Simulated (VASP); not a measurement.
# Li2O (Fm-3m) in VASP: a series of runs

Runs on Li2O. Level: PBE. Tasks: single point.

Program: VASP 6.6.1. These are calculated values, not measurements. Logs are shortened: lines on timing, memory, paths and dates and some standing lists are left out, and cuts for length are marked.

### 1 The cell of the first run

It takes space group Fm-3m (No. 225, cubic). Conventional cell: a = 4.654 Å, b = 4.654 Å, c = 4.654 Å, α = 90.00°, β = 90.00°, γ = 90.00°. O (site symmetry m-3m) has 8 Li at 2.02 Å within 2.7 Å. Within 2.7 Å of Li (site symmetry -43m) lie 4 O at 2.02 Å and 6 Li at 2.33 Å.

### 2 Single point, PBE

INCAR

```
SYSTEM = Li2O
PREC     = Accurate       ! precision mode
ENCUT    = 750            ! plane-wave cutoff, eV
EDIFF    = 1E-6           ! SCF threshold, eV
ISMEAR   = 0              ! smearing method
SIGMA    = 0.025          ! smearing width, eV
LREAL    = .FALSE.        ! projectors in reciprocal space
LASPH    = .TRUE.         ! aspherical terms in the spheres
NELM     = 120            ! most SCF steps
ALGO     = Normal         ! electronic algorithm
ISIF     = 2              ! what is computed and relaxed
LWAVE    = .FALSE.        ! write WAVECAR
LCHARG   = .FALSE.        ! write CHGCAR
GGA      = PE             ! functional
NBANDS   = 13             ! bands
GGA_COMPAT= .FALSE.
```

KPOINTS

```
Automatic mesh
0
G
  10 10 10
  0 0 0
```

POSCAR

```
Li2O
1.0
    0.0000000000      2.3268543819      2.3268543819
    2.3268543819      0.0000000000      2.3268543819
    2.3268543819      2.3268543819      0.0000000000
O Li
1 2
Direct
    0.0000000000      0.0000000000      0.0000000000
    0.2500000000      0.2500000000      0.2500000000
    0.7500000000      0.7500000000      0.7500000000
```

Potentials or basis: VASP PAW PBE potentials, release 64 (O, Li_sv).

Started as:

```console
> cat potpaw_PBE.64/O/POTCAR potpaw_PBE.64/Li_sv/POTCAR > POTCAR
> mpirun -np 1 vasp_std > vasp.out
```

OUTCAR:

```text
SYSTEM = Li2O
   PREC = Accurate
   ENCUT = 750
   EDIFF = 1E-6
   ISMEAR = 0
   LREAL = .FALSE.
   LASPH = .TRUE.
   NELM = 120
   ISIF = 2
   GGA = PE

 ion  position               nearest neighbor table
   1  0.000  0.000  0.000-   3 2.02   3 2.02   3 2.02   2 2.02   3 2.02   2 2.02   2 2.02   2 2.02

   2  0.250  0.250  0.250-   1 2.02   1 2.02   1 2.02   1 2.02   3 2.33   3 2.33   3 2.33   3 2.33
                             3 2.33   3 2.33
   3  0.750  0.750  0.750-   1 2.02   1 2.02   1 2.02   1 2.02   2 2.33   2 2.33   2 2.33   2 2.33
                             2 2.33   2 2.33

  LATTYP: Found a face centered cubic cell.
 ALAT       =     4.6537087638

  Lattice vectors:

 A1 = (   0.0000000000,   2.3268543819,   2.3268543819)
 A2 = (   2.3268543819,   0.0000000000,   2.3268543819)
 A3 = (   2.3268543819,   2.3268543819,   0.0000000000)

Analysis of symmetry for initial positions (statically):
=====================================================================
 Subroutine PRICEL returns:
 Original cell was already a primitive cell.

 Routine SETGRP: Setting up the symmetry group for a
 face centered cubic supercell.

 Subroutine GETGRP returns: Found 48 space group operations
 (whereof 48 operations were pure point group operations)
 out of a pool of 48 trial point group operations.

The static configuration has the point symmetry O_h .

Analysis of symmetry for dynamics (positions and initial velocities):
=====================================================================
 Subroutine PRICEL returns:
 Original cell was already a primitive cell.

 Routine SETGRP: Setting up the symmetry group for a
 face centered cubic supercell.

 Subroutine GETGRP returns: Found 48 space group operations
 (whereof 48 operations were pure point group operations)
 out of a pool of 48 trial point group operations.

The dynamic configuration has the point symmetry O_h .

 Subroutine INISYM returns: Found 48 space group operations
 (whereof 48 operations are pure point group operations),
 and found     1 'primitive' translations

----------------------------------------------------------------------------------------

                                     Primitive cell

  volume of cell :      25.1963

  direct lattice vectors                    reciprocal lattice vectors
     0.000000000  2.326854382  2.326854382    -0.214882377  0.214882377  0.214882377
     2.326854382  0.000000000  2.326854382     0.214882377 -0.214882377  0.214882377
     2.326854382  2.326854382  0.000000000     0.214882377  0.214882377 -0.214882377

  length of vectors
     3.290669025  3.290669025  3.290669025     0.372187194  0.372187194  0.372187194

  position of ions in fractional coordinates (direct lattice)
     0.000000000  0.000000000  0.000000000
     0.250000000  0.250000000  0.250000000
     0.750000000  0.750000000  0.750000000

  ion indices of the primitive-cell ions
   primitive index   ion index
                 1           1
                 2           2
                 3           3

----------------------------------------------------------------------------------------

 KPOINTS: Automatic mesh

Automatic generation of k-mesh.
 Grid dimensions read from file:
 generate k-points for:   10   10   10

 Generating k-lattice:

  Cartesian coordinates                     Fractional coordinates (reciprocal lattice)
    -0.021488238  0.021488238  0.021488238     0.100000000  0.000000000  0.000000000
     0.021488238 -0.021488238  0.021488238     0.000000000  0.100000000  0.000000000
     0.021488238  0.021488238 -0.021488238     0.000000000  0.000000000  0.100000000

  Length of vectors
     0.037218719  0.037218719  0.037218719

  Shift w.r.t. Gamma in fractional coordinates (k-lattice)
     0.000000000  0.000000000  0.000000000

 Subroutine IBZKPT returns following result:
 ===========================================

 Found     47 irreducible k-points:

 Following reciprocal coordinates:
            Coordinates               Weight
  0.000000  0.000000  0.000000      1.000000
  0.100000  0.000000  0.000000      8.000000
  0.200000  0.000000  0.000000      8.000000
  0.300000  0.000000  0.000000      8.000000
  0.400000  0.000000  0.000000      8.000000
  0.500000  0.000000  0.000000      4.000000
[... 16 lines left out ...]
  0.300000  0.300000  0.000000      6.000000
  0.400000  0.300000  0.000000     24.000000
 [... further k-points ...]
   k-points           NKPTS =     47   k-points in BZ     NKDIM =     47   number of bands    NBANDS=     13
   number of dos      NEDOS =    301   number of ions     NIONS =      3
   total plane-waves  NPLWV =  27000
   dimension x,y,z NGX =    30 NGY =   30 NGZ =   30
   dimension x,y,z NGXF=    60 NGYF=   60 NGZF=   60
   ions per type =               1   2
   NGX,Y,Z   is equivalent  to a cutoff of  15.16, 15.16, 15.16 a.u.
   NGXF,Y,Z  is equivalent  to a cutoff of  30.31, 30.31, 30.31 a.u.
 SYSTEM =  Li2O
   PREC   = accura    normal or accurate (medium, high low for compatibility)
   ISTART =      0    job   : 0-new  1-cont  2-samecut
   ICHARG =      2    charge: 1-file 2-atom 10-const
   ISPIN  =      1    spin polarized calculation?
   LNONCOLLINEAR =      F non collinear calculations
   LSORBIT =      F    spin-orbit coupling
   LASPH  =      T    aspherical Exc in radial PAW
   ENCUT  =  750.0 eV  55.12 Ry    7.42 a.u.   7.35  7.35  7.35*2*pi/ulx,y,z
   NELM   =    120;   NELMIN=  2; NELMDL= -5     # of ELM steps
   EDIFF  = 0.1E-05   stopping-criterion for ELM
   LREAL  =      F    real-space projection
   EDIFFG = 0.1E-04   stopping-criterion for IOM
   NSW    =      0    number of steps for IOM
   IBRION =     -1    ionic relax: 0-MD 1-quasi-New 2-CG
   NFREE  =      0    steps in history (QN), initial steepest desc. (CG)
   ISIF   =      2    stress and relaxation
   ISYM   =      2    0-nonsym 1-usesym 2-fastsym
   POTIM  = 0.5000    time-step for ionic-motion
   TEBEG  =    0.0;   TEEND  =   0.0 temperature during run
   PSTRESS=    0.0 pullay stress
   NELECT =      12.0000    total number of electrons
   NUPDOWN=      -1.0000    fix difference up-down
   EMIN   =  10.00;   EMAX   =-10.00  energy-range for DOS
   EFERMI =   0.00;   METHOD = LEGACY
   ISMEAR =     0;   SIGMA  =   0.03  broadening in eV -4-tet -1-fermi 0-gaus
   EFERMI_NEDOS =   21; number of points for ismear=-14 and -15
   IALGO  =     38    algorithm
   IMIX   =      4    mixing-type and parameters
     AMIX     =   0.40;   BMIX     =  1.00
     AMIX_MAG =   1.60;   BMIX_MAG =  1.00
  volume/ion in A,a.u.               =       8.40        56.68
  Fermi-wavevector in a.u.,A,eV,Ry     =   1.278467  2.415951 22.238406  1.634477
  Thomas-Fermi vector in A             =   2.411008
   LORBIT       =      0    0 simple, 1 ext, 2 COOP (PROOUT), +10 PAW based schemes
   GGA     = PE    functional components
   LHFCALC =     F    Hartree Fock is set to
   AEXX    =    0.0000 exact exchange contribution
   IVDW    =     0    specifies the selected vdW correction
   LEPSILON=     F    determine dielectric tensor
   LRPA    =     F    only Hartree local field effects (RPA)
 non-spin polarized calculation
 Gauss-broadening in eV      SIGMA  =   0.03
  energy-cutoff  :      750.00
  volume of cell :       25.20
 maximum number of plane-waves:      1211
 NGX is ok and might be reduce to    30
   NGX = 15   NGY = 15   NGZ = 15

 number of electron      11.9999997 magnetization

 Free energy of the ion-electron system (eV)
  ---------------------------------------------------
  ext. energy  EPLUGINS =         0.00000000
  ---------------------------------------------------
  free energy    TOTEN  =       -14.35442421 eV

  energy without entropy =      -14.35442421  energy(sigma->0) =      -14.35442421

 E-fermi :   1.3948     XC(G=0):  -9.6599

 val. band max:        1.2184559175   @ k =   0.0000   0.0000   0.0000
 cond. band min:       6.1543378612   @ k =   0.5000   0.5000   0.0000
 fundamental gap:      4.9358819438
 Fermi energy:         1.3948404017

 k-point     1 :       0.0000    0.0000    0.0000
  band No.  band energies     occupation
      1     -41.8082      2.00000
      2     -41.5013      2.00000
      3     -14.1937      2.00000
      4       1.2185      2.00000
      5       1.2185      2.00000
      6       1.2185      2.00000
      7       6.3252      0.00000
      8      13.0285      0.00000
      9      13.0285      0.00000
     10      13.0285      0.00000
     11      19.9870      0.00000
     12      19.9870      0.00000
     13      19.9870      0.00000

 k-point     2 :       0.1000    0.0000    0.0000
  band No.  band energies     occupation
      1     -41.7996      2.00000
      2     -41.5077      2.00000
      3     -14.1744      2.00000
      4       0.8830      2.00000
      5       1.1726      2.00000
      6       1.1726      2.00000
      7       6.6014      0.00000
      8      13.0369      0.00000
      9      13.1705      0.00000
     10      13.1705      0.00000
     11      18.9788      0.00000
     12      18.9788      0.00000
     13      20.3045      0.00000

 k-point     3 :       0.2000    0.0000    0.0000
  band No.  band energies     occupation
      1     -41.7747      2.00000
      2     -41.5267      2.00000
      3     -14.1215      2.00000
      4       0.1139      2.00000
      5       1.0575      2.00000
      6       1.0575      2.00000
      7       7.2984      0.00000
      8      12.9372      0.00000
      9      13.4341      0.00000
     10      13.4341      0.00000
     11      17.9832      0.00000
     12      17.9832      0.00000
     13      21.1536      0.00000
[... 305 lines left out ...]
 k-point    23 :       0.3000    0.3000    0.0000
  band No.  band energies     occupation
      1     -41.7300      2.00000
      2     -41.5584      2.00000
      3     -14.0165      2.00000
      4      -0.0416      2.00000
      5       0.2983      2.00000
      6       0.2983      2.00000
      7       7.0412      0.00000
      8      13.8667      0.00000
      9      13.8667      0.00000
     10      14.8075      0.00000
     11      15.1757      0.00000
     12      22.4156      0.00000
     13      24.2323      0.00000

 k-point    24 :       0.4000    0.3000    0.0000
  band No.  band energies     occupation
      1     -41.7082      2.00000
      2     -41.5753      2.00000
      3     -13.9739      2.00000
      4      -0.4035      2.00000
      5       0.1636      2.00000
      6       0.2018      2.00000
      7       7.0232      0.00000
      8      13.6439      0.00000
      9      14.0650      0.00000
     10      15.1004      0.00000
     11      15.9455      0.00000
     12      22.0584      0.00000
     13      23.0867      0.00000

 [... further k-points ...]

------------------------ aborting loop because EDIFF is reached ----------------------------------------

  FORCE on cell =-STRESS in cart. coord.  units (eV):
  Direction    XX          YY          ZZ          XY          YZ          ZX
  --------------------------------------------------------------------------------------
  -------------------------------------------------------------------------------------
  Total       -0.2708559     -0.2708559     -0.2708559      0.0000000      0.0000000     -0.0000000
  in kB      -17.2230975    -17.2230975    -17.2230975      0.0000000      0.0000000     -0.0000000
  external PRESSURE =     -17.2230975 kB  Pullay stress =       0.0000000 kB

 VOLUME and BASIS-vectors are now :
 -----------------------------------------------------------------------------
  energy-cutoff  :      750.00
  volume of cell :       25.20
      direct lattice vectors                 reciprocal lattice vectors
     0.000000000  2.326854382  2.326854382    -0.214882377  0.214882377  0.214882377
     2.326854382  0.000000000  2.326854382     0.214882377 -0.214882377  0.214882377
     2.326854382  2.326854382  0.000000000     0.214882377  0.214882377 -0.214882377

 POSITION                                       TOTAL-FORCE (eV/Angst)
 -----------------------------------------------------------------------------------
      0.00000      0.00000      0.00000         0.000000     -0.000000      0.000000
      1.16343      1.16343      1.16343         0.000000      0.000000      0.000000
      3.49028      3.49028      3.49028        -0.000000     -0.000000     -0.000000
 -----------------------------------------------------------------------------------
    total drift:                                0.000000     -0.000000      0.000000

  FREE ENERGIE OF THE ION-ELECTRON SYSTEM (eV)
  ---------------------------------------------------
  free  energy   TOTEN  =       -14.3544242078 eV

  energy  without entropy=      -14.3544242078  energy(sigma->0) =      -14.35442421
```

It took 22 s on 1 thread of Intel Xeon 6975P-C, shared host; peak memory 0.17 GiB.

Results:

| Quantity | Value |
| --- | --- |
| Free energy | -14.3544 eV |
| Pressure | -1.7 GPa |
| Band gap on the k mesh | 4.94 eV, indirect (least direct gap 5.11 eV) |

### 3 Single point, PBE

INCAR

```
SYSTEM = Li2O
PREC = Accurate ; ENCUT = 750
EDIFF = 1E-6 ; ISMEAR = 0
SIGMA = 0.026000000000000002 ; LREAL = .False.
LASPH = .True. ; NELM = 120
ALGO = Normal ; ISIF = 2
LWAVE = .False. ; LCHARG = .True.
GGA = PE ; LELF = .True.
LVHAR = .True. ; NBANDS = 13
GGA_COMPAT = .False.
```

KPOINTS

```
regular mesh
0
Gamma
  10 10 10
  0 0 0
```

POSCAR is that of step 2.

Potentials or basis: VASP PAW PBE potentials, release 64 (O, Li_sv).

Started as:

```console
> cat potpaw_PBE.64/O/POTCAR potpaw_PBE.64/Li_sv/POTCAR > POTCAR
> mpirun -np 1 vasp_std > vasp.out
```

Run time: 21 s. Hardware: 1 thread of Intel Xeon 6975P-C, shared host; peak memory 0.17 GiB.

It converged, with:

```yaml
Free_energy: -14.3544 eV
Pressure: -1.7 GPa
Band_gap_on_the_k_mesh: 4.94 eV, indirect (least direct gap 5.11 eV)
```

Levels at points of the mesh, in eV from the valence-band top:
```csv
k point,band 2,band 3,band 4,band 5,band 6,band 7,band 8,band 9,band 10,band 11
"(0.00, 0.00, 0.00)",-42.72,-15.41,0.00,0.00,0.00,5.11,11.81,11.81,11.81,18.77
"(0.50, 0.00, 0.00)",-42.86,-15.19,-2.72,-0.43,-0.43,9.07,9.59,11.94,11.94,17.58
"(0.50, 0.50, 0.00)",-42.81,-15.14,-1.58,-1.34,-1.34,4.94,13.33,13.33,14.43,15.49
```

A k mesh can miss the band edges. PBE gaps usually lie below the measured ones, often by a third to a half.

### 4 Single point, PBE

INCAR

```
ALGO = Normal ; EDIFF = 1E-6
ENCUT = 750 ; GGA = PE
GGA_COMPAT = False ; ISIF = 2
ISMEAR = 0 ; LASPH = True
LCHARG = True ; LELF = True
LREAL = False ; LVHAR = True
LWAVE = False ; NBANDS = 13
NELM = 120 ; PREC = Accurate
SIGMA = 0.027000000000000003
```

KPOINTS

```
k-points
0
Gamma
  10 10 10
```

POSCAR is that of step 3.

Started as:

```console
> cat potpaw_PBE.64/O/POTCAR potpaw_PBE.64/Li_sv/POTCAR > POTCAR
> mpirun -np 1 vasp_std > vasp.out
```

Wall time 28 s (1 thread of Intel Xeon 6975P-C, shared host); peak memory 0.17 GiB.

It converged, with:

| Property | Result |
| --- | --- |
| Free energy | -14.3544 eV |
| Pressure | -1.7 GPa |
| Band gap on the k mesh | 4.94 eV, indirect (least direct gap 5.11 eV) |

Levels at points of the mesh, in eV from the valence-band top:
| k point | band 2 | band 3 | band 4 | band 5 | band 6 | band 7 | band 8 | band 9 | band 10 | band 11 |
| --- | --- | --- | --- | --- | --- | --- | --- | --- | --- | --- |
| (0.00, 0.00, 0.00) | -42.72 | -15.41 | 0.00 | 0.00 | 0.00 | 5.11 | 11.81 | 11.81 | 11.81 | 18.77 |
| (0.50, 0.00, 0.00) | -42.86 | -15.19 | -2.72 | -0.43 | -0.43 | 9.07 | 9.59 | 11.94 | 11.94 | 17.58 |
| (0.50, 0.50, 0.00) | -42.81 | -15.14 | -1.58 | -1.34 | -1.34 | 4.94 | 13.33 | 13.33 | 14.43 | 15.49 |

### 5 Overview

| smearing | gap on the mesh (eV) | pressure (GPa) |
| --- | --- | --- |
| gaussian 0.025 eV | 4.94 | -1.7 |
| gaussian 0.026 eV | 4.94 | -1.7 |
| gaussian 0.027 eV | 4.94 | -1.7 |

Alike in all rows: task single point; level PBE; potentials or basis VASP PAW PBE potentials, release 64 (O, Li_sv); no spin polarisation; cell as given; k mesh 10 × 10 × 10; cutoff (eV) 750.

On the cell as given the gap runs from 4.94 eV (PBE) to 4.94 eV (PBE).

Absolute energies hang on the potentials; compare differences alone.
